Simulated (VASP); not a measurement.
A run of VASP 6.6.1 is set up as follows.

The input INCAR:

```
ALGO     = Normal         # electronic algorithm
EDIFF    = 1E-6           # SCF threshold, eV
ENCUT    = 500            # plane-wave cutoff, eV
GGA      = PS             # functional
GGA_COMPAT= F            
ISIF     = 2              # what is computed and relaxed
ISMEAR   = 0              # smearing method
LASPH    = T              # aspherical terms in the spheres
LCHARG   = F              # write CHGCAR
LREAL    = F              # projectors in reciprocal space
LWAVE    = F              # write WAVECAR
NBANDS   = 15             # bands
NELM     = 120            # most SCF steps
PREC     = Accurate       # precision mode
SIGMA    = 0.02           # smearing width, eV
```

Contents of KPOINTS:

```
k-points
0
Gamma
  6 6 6
```

Contents of POSCAR:

```
CsBr
1.0
    4.4319241156      0.0000000000      0.0000000000
    0.0000000000      4.4319241156      0.0000000000
    0.0000000000      0.0000000000      4.4319241156
Cs Br
1 1
Direct
    0.0000000000      0.0000000000      0.0000000000
    0.5000000000      0.5000000000      0.5000000000
```

Potentials or basis: VASP PAW PBE potentials, release 64 (Cs_sv, Br).

Launch:

```console
$ cat potpaw_PBE.64/Cs_sv/POTCAR potpaw_PBE.64/Br/POTCAR > POTCAR
$ mpirun -np 1 vasp_std > vasp.out
```

(1) Predict the pressure.

(2) Predict the band gap on the k mesh.

## Answers

(1) -1.4 GPa.

(2) 3.97 eV (least direct gap 4.00 eV).

Caveat: the cell differs from its parent crystal (I replaced by Br, lengths x 0.970, strained); the PAW data sets were made with another functional, which shifts forces and pressure a little; spin-orbit coupling is left out, which moves the levels of the heavy elements.

The PBEsol single point behind this (2 atoms in its input) took 20 s of wall time on one MPI rank of AMD EPYC 9R14 (Zen 4). The host was shared with other jobs.
